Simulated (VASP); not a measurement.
Input of a VASP 6.6.1 run:

File INCAR:

```
SYSTEM = CsLa4
ALGO = Fast ; EDIFF = 1E-6
ENCUT = 520 ; GGA = PE
ISIF = 2 ; ISMEAR = 0
LASPH = .TRUE. ; LCHARG = .FALSE.
LREAL = .FALSE. ; LWAVE = .FALSE.
NBANDS = 34 ; NELM = 80
PREC = Accurate ; SIGMA = 0.1
```

File KPOINTS:

```
k-points
0
G
  4 4 4
  0 0 0
```

File POSCAR:

```
CsLa4
1.0
    5.8787307021     -4.4972209457      0.0000000000
    5.8787307021      4.4972209457      0.0000000000
    0.0000000000      0.0000000000      3.9755115781
Cs La
1 4
Direct
    0.0000000000      0.0000000000      0.0000000000
    0.6930732902      0.3069267098      0.5000000000
    0.3069267098      0.6930732902      0.5000000000
    0.2823109230      0.2823109230      0.0000000000
    0.7176890770      0.7176890770      0.0000000000
```

Potentials or basis: VASP PAW PBE potentials, release 64 (Cs_sv, La).

The run is started by

```bash
$ cat potpaw_PBE.64/Cs_sv/POTCAR potpaw_PBE.64/La/POTCAR > POTCAR
$ mpirun -np 1 vasp_std > vasp.out
```

Task: Predict the pressure.

Result: 0.2 GPa.

Task: Predict the band gap on the k mesh.

Result: Zero (an odd number of electrons rules out a gap without spin polarisation).

Task: Predict the largest force.

Result: 0.023 eV/Å.

Stress tensor (GPa, compression positive):
```
0.20 0.00 0.00
0.00 0.18 0.00
0.00 0.00 0.10
```

Caveat: the k points lie up to 0.40 Å⁻¹ apart, too coarse for converged energies and pressures of a metal; spin-orbit coupling is left out, which moves the levels of the heavy elements.

Timing: the PBE single point behind this (5 atoms in its input) needed 9.4 min of wall time on one MPI rank of Intel Xeon Platinum 8559C (Emerald Rapids). The host was shared with other jobs.
